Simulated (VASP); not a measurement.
Eu: single point with PBE

The system is Eu.

```xyz
1
Lattice="-2.1921 2.1921 2.1921 2.1921 -2.1921 2.1921 2.1921 2.1921 -2.1921" Properties=species:S:1:pos:R:3 pbc="T T T"
Eu    0.0000    0.0000    0.0000
```

```yaml
Program: VASP 6.6.1
Task: single point
Functional: PBE
Potentials_or_basis: VASP PAW PBE potentials, release 64 (Eu)
Cutoff: 520 eV
k_mesh: 14 × 14 × 14
Occupations: fermi-dirac, width 0.05 eV
Spin: collinear spin, ferromagnetic start
Starting_moments: "[7.0] μB"
Dipole_correction: no
Further_INCAR_settings: ALGO = Normal; EDIFF = 1e-06; NBANDS = 18
```

```yaml
Pressure: -0.3 GPa
Net_moment: 7.26 μB per cell
Site_moments: Eu +6.67 μB
Valence_electrons_inside_the_program's_atomic_spheres: Eu 14.73
```

Levels at points of the mesh, in eV from the Fermi level:
Spin up:
```csv
k point,band 8,band 9,band 10,band 11,band 12,band 13,band 14,band 15,band 16,band 17
"(0.00, 0.00, 0.00)",-0.53,-0.37,-0.37,-0.37,-0.33,1.82,1.82,1.82,3.54,3.54
"(0.50, 0.00, 0.00)",-0.50,-0.39,-0.38,-0.37,-0.36,0.42,0.84,3.44,4.15,5.83
"(0.50, 0.50, 0.50)",-0.49,-0.49,-0.49,-0.33,-0.33,-0.33,5.03,5.03,5.03,5.28
```
Spin down:
| k point | band 3 | band 4 | band 5 | band 6 | band 7 | band 8 |
| --- | --- | --- | --- | --- | --- | --- |
| (0.00, 0.00, 0.00) | -17.88 | -17.88 | -3.63 | 2.80 | 2.80 | 2.80 |
| (0.50, 0.00, 0.00) | -18.06 | -17.88 | -0.96 | 1.29 | 1.56 | 3.89 |
| (0.50, 0.50, 0.50) | -18.27 | -18.27 | -0.34 | -0.34 | 3.94 | 3.94 |

It took 2.5 min on 1 thread of Intel(R) Xeon(R) Platinum 8124M CPU @ 3.00GHz (Skylake/Cascade Lake) (shared host), peak memory 0.28 GiB.

Caveat: spin-orbit coupling is left out, which moves the levels of the heavy elements; semilocal functionals describe open f shells poorly, which spoils levels, moments and volumes. The state reached can hang on the start; a lower one may exist.
